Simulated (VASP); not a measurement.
A run of VASP 6.6.1:

Contents of INCAR:

```
SYSTEM = K
ALGO = Normal
EDIFF = 1E-6
ENCUT = 500
GGA = PS
GGA_COMPAT = .False.
ISIF = 2
ISMEAR = -1
IVDW = 13
LASPH = .True.
LCHARG = .False.
LREAL = .False.
LWAVE = .False.
NBANDS = 16
NELM = 120
PREC = Accurate
SIGMA = 0.15
```

The input KPOINTS:

```
k-points
0
Gamma
  7 7 4
  0 0 0
```

The input POSCAR:

```
K
1.0
    4.7939359857      0.0000000000      0.0000000000
   -2.3969679928      4.1516703515      0.0000000000
    0.0000000000      0.0000000000      7.8818269459
K
2
Direct
    0.3333333333      0.6666666667      0.2500000000
    0.6666666667      0.3333333333      0.7500000000
```

Potentials or basis: VASP PAW PBE potentials, release 64 (K_sv).

Launch:

```bash
$ cat potpaw_PBE.64/K_sv/POTCAR > POTCAR
$ mpirun -np 1 vasp_std > vasp.out
```

Hardware: 1 thread of Intel Xeon 8481C (shared host).

Q: How long does it take, and how much memory?

A: It took 42 s on 1 thread of Intel Xeon 8481C, on a shared host, peak memory 0.26 GiB. Counts: scf iterations 11, k points 24.
